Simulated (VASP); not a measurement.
# Al (Fm-3m) in VASP: settings compared

Al is run at these levels: RPBE+D4, revPBE+D4, LDA, PBE+D3(BJ); tasks: elastic constants, density of states, electric field gradients.

Everything below comes from runs of VASP 6.6.1. Logs are shortened: lines on timing, memory, paths and dates and some standing lists are left out, and cuts for length are marked.

### 1 The cell of the first run

Symmetry: Fm-3m, No. 225, cubic system. Conventional cell: a = 4.050 Å, b = 4.050 Å, c = 4.050 Å, α = 90.00°, β = 90.00°, γ = 90.00°. Within 3.8 Å of Al (site symmetry m-3m) lie 12 Al at 2.86 Å.

### 2 Elastic constants, RPBE+D4

Input file INCAR:

```
SYSTEM = Al
  ALGO = Fast
  EDIFF = 1E-8
  ENCUT = 600
  GGA = RP
  IBRION = 6
  ISIF = 3
  ISMEAR = -1
  IVDW = 13
  LASPH = .TRUE.
  LCHARG = .FALSE.
  LREAL = .FALSE.
  LWAVE = .FALSE.
  NBANDS = 8
  NELM = 60
  NFREE = 2
  NSW = 1
  POTIM = 0.015
  PREC = Accurate
  SIGMA = 0.1
```

Input file KPOINTS:

```
k-points
0
G
  7 7 7
  0 0 0
```

Input file POSCAR:

```
Al
1.0
    0.0000000000      2.0248050000      2.0248050000
    2.0248050000      0.0000000000      2.0248050000
    2.0248050000      2.0248050000      0.0000000000
Al
1
Direct
    0.0000000000      0.0000000000      0.0000000000
```

Potentials or basis: VASP PAW PBE potentials, release 64 (Al).

Launch:

```bash
$ cat potpaw_PBE.64/Al/POTCAR > POTCAR
$ mpirun -np 1 vasp_std > vasp.out
```

OUTCAR:

```text
SYSTEM = Al
   EDIFF = 1E-8
   ENCUT = 600
   GGA = RP
   IBRION = 6
   ISIF = 3
   ISMEAR = -1
   IVDW = 13
   LASPH = .TRUE.
   LREAL = .FALSE.
   NELM = 60
   NFREE = 2
   NSW = 1
   POTIM = 0.015
   PREC = Accurate

 ion  position               nearest neighbor table
   1  0.000  0.000  0.000-

  LATTYP: Found a face centered cubic cell.
 ALAT       =     4.0496100000

  Lattice vectors:

 A1 = (   0.0000000000,   2.0248050000,   2.0248050000)
 A2 = (   2.0248050000,   0.0000000000,   2.0248050000)
 A3 = (   2.0248050000,   2.0248050000,   0.0000000000)

Analysis of symmetry for initial positions (statically):
=====================================================================
 Subroutine PRICEL returns:
 Original cell was already a primitive cell.

 Routine SETGRP: Setting up the symmetry group for a
 face centered cubic supercell.

 Subroutine GETGRP returns: Found 48 space group operations
[... 9 lines left out ...]

 Routine SETGRP: Setting up the symmetry group for a
 face centered cubic supercell.

 Subroutine GETGRP returns: Found 48 space group operations
 (whereof 48 operations were pure point group operations)
 out of a pool of 48 trial point group operations.

The dynamic configuration has the point symmetry O_h .

 Subroutine INISYM returns: Found 48 space group operations
 (whereof 48 operations are pure point group operations),
 and found     1 'primitive' translations

----------------------------------------------------------------------------------------

                                     Primitive cell

  volume of cell :      16.6027

  direct lattice vectors                    reciprocal lattice vectors
     0.000000000  2.024805000  2.024805000    -0.246937359  0.246937359  0.246937359
     2.024805000  0.000000000  2.024805000     0.246937359 -0.246937359  0.246937359
     2.024805000  2.024805000  0.000000000     0.246937359  0.246937359 -0.246937359

  length of vectors
     2.863506692  2.863506692  2.863506692     0.427708053  0.427708053  0.427708053

  position of ions in fractional coordinates (direct lattice)
     0.000000000  0.000000000  0.000000000

  ion indices of the primitive-cell ions
   primitive index   ion index
                 1           1

----------------------------------------------------------------------------------------

 KPOINTS: k-points

Automatic generation of k-mesh.
 Grid dimensions read from file:
 generate k-points for:    7    7    7

 Generating k-lattice:

  Cartesian coordinates                     Fractional coordinates (reciprocal lattice)
    -0.035276766  0.035276766  0.035276766     0.142857143  0.000000000  0.000000000
     0.035276766 -0.035276766  0.035276766     0.000000000  0.142857143  0.000000000
     0.035276766  0.035276766 -0.035276766     0.000000000  0.000000000  0.142857143

  Length of vectors
     0.061101150  0.061101150  0.061101150

  Shift w.r.t. Gamma in fractional coordinates (k-lattice)
     0.000000000  0.000000000  0.000000000

 Subroutine IBZKPT returns following result:
 ===========================================

 Found     20 irreducible k-points:

[... 36 lines left out ...]
   LSORBIT =      F    spin-orbit coupling
   LASPH  =      T    aspherical Exc in radial PAW
   ENCUT  =  600.0 eV  44.10 Ry    6.64 a.u.   5.72  5.72  5.72*2*pi/ulx,y,z
   NELM   =     60;   NELMIN=  2; NELMDL= -5     # of ELM steps
   EDIFF  = 0.1E-07   stopping-criterion for ELM
   LREAL  =      F    real-space projection
   EDIFFG = 0.1E-06   stopping-criterion for IOM
   NSW    =     49    number of steps for IOM
   IBRION =      6    ionic relax: 0-MD 1-quasi-New 2-CG
   NFREE  =      2    steps in history (QN), initial steepest desc. (CG)
   ISIF   =      3    stress and relaxation
   ISYM   =      2    0-nonsym 1-usesym 2-fastsym
   POTIM  = 0.0150    time-step for ionic-motion
   TEBEG  =    0.0;   TEEND  =   0.0 temperature during run
   PSTRESS=    0.0 pullay stress
   NELECT =       3.0000    total number of electrons
   NUPDOWN=      -1.0000    fix difference up-down
   EMIN   =  10.00;   EMAX   =-10.00  energy-range for DOS
   EFERMI =   0.00;   METHOD = LEGACY
   ISMEAR =    -1;   SIGMA  =   0.10  broadening in eV -4-tet -1-fermi 0-gaus
   EFERMI_NEDOS =   21; number of points for ismear=-14 and -15
   IALGO  =     68    algorithm
   IMIX   =      4    mixing-type and parameters
     AMIX     =   0.40;   BMIX     =  1.00
     AMIX_MAG =   1.60;   BMIX_MAG =  1.00
  volume/ion in A,a.u.               =      16.60       112.04
  Fermi-wavevector in a.u.,A,eV,Ry     =   0.925526  1.748991 11.654733  0.856599
  Thomas-Fermi vector in A             =   2.051390
   LORBIT       =      0    0 simple, 1 ext, 2 COOP (PROOUT), +10 PAW based schemes
   GGA     = RP    functional components
   LHFCALC =     F    Hartree Fock is set to
   AEXX    =    0.0000 exact exchange contribution
   IVDW    =    13    specifies the selected vdW correction
   LEPSILON=     F    determine dielectric tensor
   LRPA    =     F    only Hartree local field effects (RPA)
 finite differences with symmetry
 non-spin polarized calculation
 RMM-DIIS sequential band-by-band and
  energy-cutoff  :      600.00
  volume of cell :       16.60
 maximum number of plane-waves:       561
   NGX = 11   NGY = 11   NGZ = 11

--------------------------------------- Ionic step        1  -------------------------------------------

 number of electron       3.0000000 magnetization

 Free energy of the ion-electron system (eV)
  ---------------------------------------------------
  ext. energy  EPLUGINS =         0.00000000
  ---------------------------------------------------
  free energy    TOTEN  =        -3.56097916 eV

  energy without entropy =       -3.55031196  energy(sigma->0) =       -3.55564556

------------------------ aborting loop because EDIFF is reached ----------------------------------------

  DFT-D4 for vdW energy calculation

  Edisp (eV):   -0.65462
[... 102 lines left out ...]
  FREE ENERGIE OF THE ION-ELECTRON SYSTEM (eV)
  ---------------------------------------------------
  free  energy   TOTEN  =        -4.2225117733 eV

  energy  without entropy=       -4.2126889619  energy(sigma->0) =       -4.21760037

[... ionic steps 4 to 12 ...]

--------------------------------------- Ionic step       13  -------------------------------------------

 number of electron       3.0000000 magnetization

------------------------ aborting loop because EDIFF is reached ----------------------------------------
[... 73 lines left out ...]
--------------------------------------- Ionic step       15  -------------------------------------------

 number of electron       3.0000000 magnetization

 Free energy of the ion-electron system (eV)
  ---------------------------------------------------
  ext. energy  EPLUGINS =         0.00000000
  ---------------------------------------------------
  free energy    TOTEN  =        -3.56097915 eV

  energy without entropy =       -3.55031195  energy(sigma->0) =       -3.55564555

 E-fermi :   8.0865     XC(G=0): -10.1172

 val. band max:        7.4315712077   @ k =   0.4286   0.1429   0.0000
 cond. band min:       8.1546582237   @ k =  -0.2857   0.2857   0.0000
 fundamental gap:      0.7230870160
 Fermi energy:         8.0864933748

 k-point     1 :       0.0000    0.0000    0.0000
  band No.  band energies     occupation
      1      -3.0639      2.00000
      2      20.5942      0.00000
      3      20.5942      0.00000
      4      20.5942      0.00000
      5      22.1686      0.00000
      6      22.1686      0.00000
      7      22.1686      0.00000
      8      24.3784      0.00000
[... 239 lines left out ...]
  FREE ENERGIE OF THE ION-ELECTRON SYSTEM (eV)
  ---------------------------------------------------
  free  energy   TOTEN  =        -4.2155991494 eV

  energy  without entropy=       -4.2049319501  energy(sigma->0) =       -4.21026555

 INTERNAL STRAIN TENSORS FROM STRAINED CELLS
 ============================================

 INTERNAL STRAIN TENSOR FOR ION    1 for displacements in x,y,z  (eV/Angst):
          X           Y           Z          XY          YZ          ZX
  --------------------------------------------------------------------------------
  x     0.00000     0.00000    -0.00000     0.00000     0.00000     0.00000
  y     0.00000     0.00000     0.00000    -0.00000     0.00000     0.00000
  z    -0.00000    -0.00000     0.00000     0.00000     0.00000     0.00000

 INTERNAL STRAIN TENSORS FROM DISPLACED ATOMS
 ============================================

 INTERNAL STRAIN TENSOR FOR ION    1 for displacements in x,y,z  (eV/Angst):
          X           Y           Z          XY          YZ          ZX
  --------------------------------------------------------------------------------
  x     0.00000     0.00000     0.00000     0.00000     0.00000     0.00000
  y     0.00000     0.00000     0.00000     0.00000     0.00000     0.00000
  z     0.00000     0.00000     0.00000     0.00000     0.00000     0.00000

 Eigenvectors and eigenvalues of the dynamical matrix
 ----------------------------------------------------

   1 f  =    0.000000 THz     0.000000 2PiTHz    0.000000 cm-1     0.000000 meV
             X         Y         Z           dx          dy          dz
      0.000000  0.000000  0.000000     1.000000    0.000000    0.000000

   2 f  =    0.000000 THz     0.000000 2PiTHz    0.000000 cm-1     0.000000 meV
             X         Y         Z           dx          dy          dz
      0.000000  0.000000  0.000000     0.000000    1.000000    0.000000

   3 f  =    0.000000 THz     0.000000 2PiTHz    0.000000 cm-1     0.000000 meV
             X         Y         Z           dx          dy          dz
      0.000000  0.000000  0.000000     0.000000    0.000000    1.000000

--------------------------------------------------------------------------------------------------------

 ELASTIC MODULI CONTR FROM IONIC RELAXATION (kBar)
 Direction    XX          YY          ZZ          XY          YZ          ZX
 --------------------------------------------------------------------------------
 XX           0.0000      0.0000      0.0000      0.0000      0.0000      0.0000
 YY           0.0000      0.0000      0.0000      0.0000      0.0000      0.0000
 ZZ           0.0000      0.0000      0.0000      0.0000      0.0000      0.0000
 XY           0.0000      0.0000      0.0000      0.0000      0.0000      0.0000
 YZ           0.0000      0.0000      0.0000      0.0000      0.0000      0.0000
 ZX           0.0000      0.0000      0.0000      0.0000      0.0000      0.0000
 --------------------------------------------------------------------------------

 TOTAL ELASTIC MODULI (kBar)
 Direction    XX          YY          ZZ          XY          YZ          ZX
 --------------------------------------------------------------------------------
 XX        1221.6628    477.0365    477.0365      0.0000      0.0000      0.0000
 YY         477.0365   1221.6628    477.0365      0.0000      0.0000     -0.0000
 ZZ         477.0365    477.0365   1221.6628      0.0000     -0.0000     -0.0000
 XY           0.0000      0.0000      0.0000   1037.8634      0.0000     -0.0000
 YZ           0.0000      0.0000     -0.0000      0.0000   1037.8634      0.0000
 ZX           0.0000     -0.0000     -0.0000     -0.0000      0.0000   1037.8634
 --------------------------------------------------------------------------------
```

Wall time 46 s (1 thread of Intel Xeon 6975P-C (Granite Rapids), shared host); peak memory 0.16 GiB.

What came out:

```
Elastic constants C11, C12, C44 : 117, 42, 104 GPa
Voigt bulk modulus              : 67 GPa
Dispersion energy per atom      : -0.655 eV
```

Elastic tensor in Voigt notation (GPa, in the Cartesian axes of the cell as first typed):
```
117  42  42   0   0   0
 42 117  42   0   0   0
 42  42 117   0   0   0
  0   0   0 104   0   0
  0   0   0   0 104   0
  0   0   0   0   0 104
```

Clamped-ion elastic tensor (GPa):
```
117  42  42   0   0   0
 42 117  42   0   0   0
 42  42 117   0   0   0
  0   0   0 104   0   0
  0   0   0   0 104   0
  0   0   0   0   0 104
```

Pressure term: the cell is under a tension of 5.5 GPa (a pressure of −5.5 GPa), the mean of the first three numbers on the first "in kB" line of OUTCAR. That line isn't among those quoted here. By convention, VASP's IBRION = 6 tables give the curvature of the energy in logarithmic strain, while the moduli and stability follow from the slopes of stress against strain. In a stressed cell the two differ by the pressure in the nine constants of the upper-left block (C11, C12, …, C33). So 5.5 GPa was taken from those nine, and the others, such as C44, are unchanged. That makes C11 117 GPa in place of 122, and the Voigt bulk modulus 67 GPa in place of 73. The table in the OUTCAR excerpt is as VASP printed it.

Caveat: the k points lie up to 0.38 Å⁻¹ apart; the cell is under stress, which shifts elastic constants; the PAW data sets were made with another functional, which shifts forces and pressure a little.

### 3 Density of states, revPBE+D4, collinear spin, ferromagnetic start

POSCAR is that of step 2.

Input file INCAR.step1:

```
PREC = Accurate ; ENCUT = 520
EDIFF = 1E-6 ; ISMEAR = -1
SIGMA = 0.05 ; LREAL = False
LASPH = True ; NELM = 150
ALGO = Normal ; ISIF = 2
LWAVE = False ; LCHARG = True
ISPIN = 2 ; MAGMOM = 0.5
GGA = RE ; IVDW = 13
NBANDS = 12
```

Input file KPOINTS.step1:

```
Automatic mesh
0
Gamma
  11 11 11
```

Input file INCAR.step2:

```
PREC = Accurate ; ENCUT = 520
EDIFF = 1E-6 ; ISMEAR = -5
SIGMA = 0.05 ; LREAL = False
LASPH = True ; NELM = 150
ALGO = Normal ; ISIF = 2
LWAVE = False ; LCHARG = False
ISPIN = 2 ; MAGMOM = 0.5
LORBIT = 10 ; GGA = RE
IVDW = 13 ; NEDOS = 1001
ICHARG = 11
```

Input file KPOINTS.step2:

```
Automatic mesh
0
Gamma
  17 17 17
```

Potentials or basis: VASP PAW PBE potentials, release 64 (Al).

Launch:

```bash
$ cat potpaw_PBE.64/Al/POTCAR > POTCAR
$ cp INCAR.step1 INCAR
$ cp KPOINTS.step1 KPOINTS
$ mpirun -np 1 vasp_std > vasp.out
$ cp INCAR.step2 INCAR
$ cp KPOINTS.step2 KPOINTS
$ mpirun -np 1 vasp_std > vasp.out
```

OUTCAR:

```text
PREC = Accurate
   ENCUT = 520
   EDIFF = 1E-6
   ISMEAR = -5
   LREAL = False
   LASPH = True
   NELM = 150
   ISIF = 2
   ISPIN = 2
   LORBIT = 10
   GGA = RE
   IVDW = 13
   ICHARG = 11

 ion  position               nearest neighbor table
   1  0.000  0.000  0.000-

  LATTYP: Found a face centered cubic cell.
 ALAT       =     4.0496100000

  Lattice vectors:

 A1 = (   0.0000000000,   2.0248050000,   2.0248050000)
 A2 = (   2.0248050000,   0.0000000000,   2.0248050000)
 A3 = (   2.0248050000,   2.0248050000,   0.0000000000)

Analysis of symmetry for initial positions (statically):
=====================================================================
 Subroutine PRICEL returns:
 Original cell was already a primitive cell.

 Routine SETGRP: Setting up the symmetry group for a
 face centered cubic supercell.

 Subroutine GETGRP returns: Found 48 space group operations
[... 9 lines left out ...]

 Routine SETGRP: Setting up the symmetry group for a
 face centered cubic supercell.

 Subroutine GETGRP returns: Found 48 space group operations
 (whereof 48 operations were pure point group operations)
[... 369 lines left out ...]
 k-point     1 :       0.0000    0.0000    0.0000
  band No.  band energies     occupation
      1      -3.0838      1.00000
      2      20.5739      0.00000
      3      20.5739      0.00000
      4      20.5739      0.00000
      5      22.1249      0.00000
[... 177 lines left out ...]
 k-point    24 :      -0.1176    0.0588    0.0000
  band No.  band energies     occupation
      1      -2.4913      1.00000
      2      15.8179      0.00000
      3      17.8560      0.00000
      4      20.7075      0.00000
      5      22.8623      0.00000

 [... further k-points ...]

------------------------ aborting loop because EDIFF is reached ----------------------------------------

  DFT-D4 for vdW energy calculation

  Edisp (eV):   -0.56123

  FORCE on cell =-STRESS in cart. coord.  units (eV):
  Direction    XX          YY          ZZ          XY          YZ          ZX
  --------------------------------------------------------------------------------------
  -------------------------------------------------------------------------------------
  Total      -0.53987    -0.53987    -0.53987     0.00000     0.00000     0.00000
  in kB     -52.09825   -52.09825   -52.09825     0.00000     0.00000     0.00000
  external pressure =      -52.10 kB  Pullay stress =        0.00 kB

 VOLUME and BASIS-vectors are now :
 -----------------------------------------------------------------------------
  energy-cutoff  :      520.00
  volume of cell :       16.60
      direct lattice vectors                 reciprocal lattice vectors
     0.000000000  2.024805000  2.024805000    -0.246937359  0.246937359  0.246937359
     2.024805000  0.000000000  2.024805000     0.246937359 -0.246937359  0.246937359
     2.024805000  2.024805000  0.000000000     0.246937359  0.246937359 -0.246937359

 POSITION                                       TOTAL-FORCE (eV/Angst)
 -----------------------------------------------------------------------------------
      0.00000      0.00000      0.00000         0.000000      0.000000     -0.000000
 -----------------------------------------------------------------------------------
    total drift:                               -0.000000      0.000000      0.000000

  FREE ENERGIE OF THE ION-ELECTRON SYSTEM (eV)
  ---------------------------------------------------
  free  energy   TOTEN  =        -4.1164513516 eV

  energy  without entropy=       -4.1164513516  energy(sigma->0) =       -4.11645135

 total charge

# of ion       s       p       d       tot
------------------------------------------
    1        0.425   0.338   0.000   0.764

 magnetization (x)

# of ion       s       p       d       tot
------------------------------------------
    1       -0.000  -0.000   0.000  -0.000
```

OSZICAR.step1:

```text
N       E                     dE             d eps       ncg     rms          rms(c)
DAV:   1    -0.429247703010E+00   -0.42925E+00   -0.78627E+02  2688   0.133E+02
DAV:   2    -0.348446186266E+01   -0.30552E+01   -0.29534E+01  3680   0.300E+01
DAV:   3    -0.352203029478E+01   -0.37568E-01   -0.37516E-01  3376   0.230E+00
DAV:   4    -0.352216865602E+01   -0.13836E-03   -0.13836E-03  3280   0.168E-01
DAV:   5    -0.352216969323E+01   -0.10372E-05   -0.10364E-05  3400   0.118E-02    0.198E+00
DAV:   6    -0.357235051812E+01   -0.50181E-01   -0.41373E-03  3216   0.292E-01    0.104E+00
DAV:   7    -0.356366816852E+01    0.86823E-02   -0.54052E-03  3108   0.275E-01    0.631E-01
DAV:   8    -0.356368592835E+01   -0.17760E-04   -0.10361E-03  3088   0.120E-01    0.162E-01
DAV:   9    -0.356372683490E+01   -0.40907E-04   -0.10499E-04  3432   0.388E-02    0.940E-02
DAV:  10    -0.356372618333E+01    0.65157E-06   -0.23927E-05  3268   0.171E-02    0.204E-02
DAV:  11    -0.356372486438E+01    0.13189E-05   -0.73768E-06  3224   0.101E-02    0.519E-03
DAV:  12    -0.356372504149E+01   -0.17711E-06   -0.12405E-07  1824   0.138E-03
   1 F= -.41249597E+01 E0= -.41229571E+01  d E =-.400510E-02  mag=    -0.0001
```

It took 44 s on 1 thread of Intel Xeon 6975P-C, shared host; peak memory 0.15 GiB.

Results:

```yaml
Net_moment: 0.00 μB per cell
Valence_electrons_inside_the_program's_atomic_spheres: Al 0.76
Dispersion_energy_per_atom: -0.561 eV
```

Caveat: the PAW data sets were made with another functional, which shifts forces and pressure a little; pairwise dispersion overbinds metals, which lowers pressure and volume; tetrahedron occupations give inexact forces and stress in metals.

(Continued in part 2 of 2.)
